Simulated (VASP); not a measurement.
**CuB16P16 (a cell with a defect): single point with PBE**

The system is CuB16P16 (a cell with a defect).

```xyz
33
Lattice="-4.5481 4.5481 -4.5481 4.5481 4.5481 4.5481 4.5481 -4.5481 -4.5481" Properties=species:S:1:pos:R:3 pbc="T T T"
B    -0.0111   -0.0170    0.0110
B     4.5371   -2.2836   -2.2557
B     4.5371    0.0104   -0.0165
B     4.5371    2.2919    2.2650
B     2.2555   -2.2836   -4.5371
B     2.2829   -0.0172   -2.2829
B     2.3223    2.2252    0.0504
B     2.2829    4.5584    2.2926
B     0.0164    0.0104   -4.5372
B    -0.0506    2.2251   -2.3225
B    -0.0506    4.5980    0.0503
B     4.5644    2.2644   -2.2831
B    -2.2652    2.2919   -4.5371
B    -2.2927    4.5584   -2.2830
B     2.2828    2.2645   -4.5645
B     2.3223    4.5978   -2.3223
P     3.4272   -3.3934   -3.4273
P     3.4101   -1.1367   -1.1360
P     3.4272    1.1201    1.1553
P     3.4101    3.4114    3.4122
P     1.1359   -1.1366   -3.4101
P     1.1359    1.0517   -1.1361
P     1.1359    3.4116    1.2238
P     5.6840    1.1375   -1.1361
P    -1.1555    1.1200   -3.4273
P    -1.2239    3.4115   -1.1360
P     3.3925    1.1546   -3.3927
P     3.4958    3.4114   -1.1360
P    -3.4122    3.4115   -3.4101
P     1.1359    1.1375   -5.6842
P     1.1358    3.4115   -3.4959
P     1.1359    5.7714   -1.1360
Cu    1.1357    3.4116   -1.1360
```

```yaml
Program: VASP 6.6.1
Task: single point
Functional: PBE
Potentials_or_basis: VASP PAW PBE potentials, release 64 (B, P, Cu)
Cutoff: 520 eV
k_mesh: 1 × 1 × 1
Occupations: fermi-dirac, width 0.01 eV
Spin: no spin polarisation
Dipole_correction: no
Charge: 1
Further_INCAR_settings: LREAL = Auto; ALGO = Normal; EDIFF = 1e-06; NBANDS = 92; NELECT = 138.0
```

| Item | Value |
| --- | --- |
| Largest force | 0.009 eV/Å |

Forces in eV/Å, atoms in the order of the input:
```
B    0.000 -0.001  0.000
B   -0.001 -0.001  0.000
B   -0.001  0.000  0.000
B   -0.001  0.000  0.000
B    0.000  0.000  0.001
B    0.001  0.000 -0.001
B    0.005 -0.006  0.005
B    0.000  0.001 -0.001
B    0.000  0.000  0.000
B   -0.004 -0.005 -0.006
B   -0.005  0.005  0.006
B    0.000  0.000  0.000
B    0.000  0.000  0.000
B    0.000  0.001  0.000
B    0.001 -0.001  0.000
B    0.005  0.005 -0.005
P   -0.001  0.001  0.001
P    0.000  0.000 -0.001
P   -0.001  0.001  0.001
P    0.000  0.000 -0.002
P    0.001 -0.001 -0.001
P    0.000  0.004  0.001
P   -0.001  0.000 -0.003
P    0.001 -0.001 -0.001
P   -0.001  0.001  0.002
P    0.002  0.000  0.001
P    0.000  0.000  0.001
P   -0.004  0.000  0.000
P    0.001  0.000 -0.001
P    0.001 -0.001 -0.001
P    0.000  0.000  0.004
P    0.000 -0.003  0.000
Cu   0.001  0.000  0.000
```

Levels at points of the mesh, in eV from the Fermi level:
```
           k point  band 66  band 67  band 68  band 69  band 70  band 71  band 72  band 73
(0.00, 0.00, 0.00)    -1.39    -0.28    -0.28    -0.28     0.93     1.11     1.11     1.11
```

Run time: 2.4 min on 1 thread of Intel Xeon 8481C (shared host), peak memory 0.46 GiB.

Caveat: the k points lie up to 0.98 Å⁻¹ apart, too coarse for converged energies, forces and pressures; the cell carries a net charge on a neutralising background, which shifts energy and pressure; the cell is charged against a uniform background, so pressure and absolute levels hang on convention.
